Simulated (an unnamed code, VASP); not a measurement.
## One calculation of O, two programs

```
O
1.0
     2.55566   -1.48999    0.00000
     2.55566    1.48999    0.00000
    -2.14614    0.00000    3.26878
O
2
Direct
  0.02545 0.02545 0.15557
  0.97455 0.97455 0.84443
```

Change from the starting cell: volume scaled by 0.72, LAPW.

Alike in both runs: task single point; functional PBE; k mesh 10 × 10 × 8; occupations fermi-dirac, width 0.05 eV; collinear spin.

|  | VASP | unnamed code |
| --- | --- | --- |
| version | VASP 6.6.1 | unnamed code |
| potentials or method | VASP PAW PBE potentials, release 64 (O), cutoff 520 eV | all-electron LAPW, scalar-relativistic |

```csv
,VASP,unnamed code,unnamed code less VASP
pressure (GPa),45.3,38.2,-7.17
"traceless stress, the component that is largest in VASP (GPa)",61.52,49.35,-12.175
rms of the force components (eV/Å),9.617,7.698,-1.9190
net moment per atom (μB),1.00,1.00,0.000
size of the moment on the site where the two differ most (μB),0.78,0.56,-0.226
```

Site moments also hang on the region over which each program counts them. Atom by atom the forces differ by 1.919 eV/Å (rms over components). The pressures are high and differ by over a tenth, so treat them with care. The unnamed code ran all-electron here, and VASP with PAW potentials. The unnamed code's warnings: stability check not made.

Noted on VASP's run: the standard files for N, O and F lose accuracy on very short bonds.

Time and hardware:

- unnamed code: 182 s of wall time on 1 thread of an Arm Neoverse V1, started by `dft run input.yaml --threads 1 --pin off --max-ram 3072MiB --backend cpu --events-out ev --progress --plain --runs-dir out`.

Each time is that of a single run on a shared host, so it is rough. A time includes anything else that the run computed. The unnamed code was a development build.
